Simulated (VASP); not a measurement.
The system is BN.

```xyz
4
Lattice="2.4875 0.0119 0.0188 -1.2334 2.1665 -0.0237 0.0492 -0.0431 6.4508" Properties=species:S:1:pos:R:3 pbc="T T T"
B     0.0251    1.4385    1.6017
B     1.2962    0.7176    4.8467
N     0.0229    1.3943    4.8290
N     1.2623    0.7204    1.6144
```

- Program: VASP 6.6.1
- Task: relaxation of cell and atoms
- Functional: LDA
- Potentials or basis: VASP PAW LDA potentials, release 64 (B, N)
- Cutoff: 600 eV
- k mesh: 12 × 12 × 4
- Occupations: gaussian, width 0.05 eV
- Spin: no spin polarisation

At the start: pressure -1.8 GPa; volume 8.71 Å³/atom.

Task: How do energy, volume and symmetry change on relaxing?

Result: Over 12 steps the energy falls by 17.2 meV/atom and the volume is 8.66 Å³/atom (-0.6 %); space group C2 (No. 5, to 0.1 Å) before, C2/m (No. 12, to 0.1 Å).

Step by step:
| step | energy change (eV) | largest force (eV/Å) | pressure (GPa) | volume (Å³) |
| --- | --- | --- | --- | --- |
| 1 | 0.0000 | 2.2539 | -1.76 | 34.86 |
| 2 | 0.5530 | 7.0784 | 9.27 | 34.37 |
| 3 | -0.0657 | 0.2014 | -1.08 | 34.74 |
| 4 | -0.0658 | 0.2046 | -1.06 | 34.73 |
| 5 | -0.0611 | 0.6469 | 1.81 | 34.47 |
| 6 | -0.0685 | 0.1314 | -0.03 | 34.64 |
| 7 | -0.0684 | 0.1769 | 0.35 | 34.60 |
| 8 | -0.0689 | 0.0362 | 0.15 | 34.62 |
| 9 | -0.0689 | 0.0495 | -0.14 | 34.64 |
| 10 | -0.0690 | 0.0110 | 0.01 | 34.63 |
| 11 | -0.0690 | 0.0108 | -0.06 | 34.63 |
| 12 | -0.0690 | 0.0094 | -0.05 | 34.63 |

Final structure:
```cif
data_structure
_symmetry_space_group_name_H-M 'P 1'
_symmetry_Int_Tables_number 1
_cell_length_a 2.4904
_cell_length_b 2.4904
_cell_length_c 6.4494
_cell_angle_alpha 91.035
_cell_angle_beta 89.176
_cell_angle_gamma 120.005
_cell_volume 34.63
loop_
_atom_site_label
_atom_site_type_symbol
_atom_site_fract_x
_atom_site_fract_y
_atom_site_fract_z
_atom_site_occupancy
B1 B 0.33528 0.66706 0.24967 1
B2 B 0.66470 0.33287 0.75033 1
N1 N 0.33135 0.66627 0.75033 1
N2 N 0.66866 0.33380 0.24967 1
```

Cost: the LDA cell relaxation behind this (4 atoms in its input) took 4.7 min on one MPI rank of Intel Xeon 6975P-C (Granite Rapids). Launch command: `mpirun -np 1 vasp_std > vasp.out`. The host was shared with other jobs.
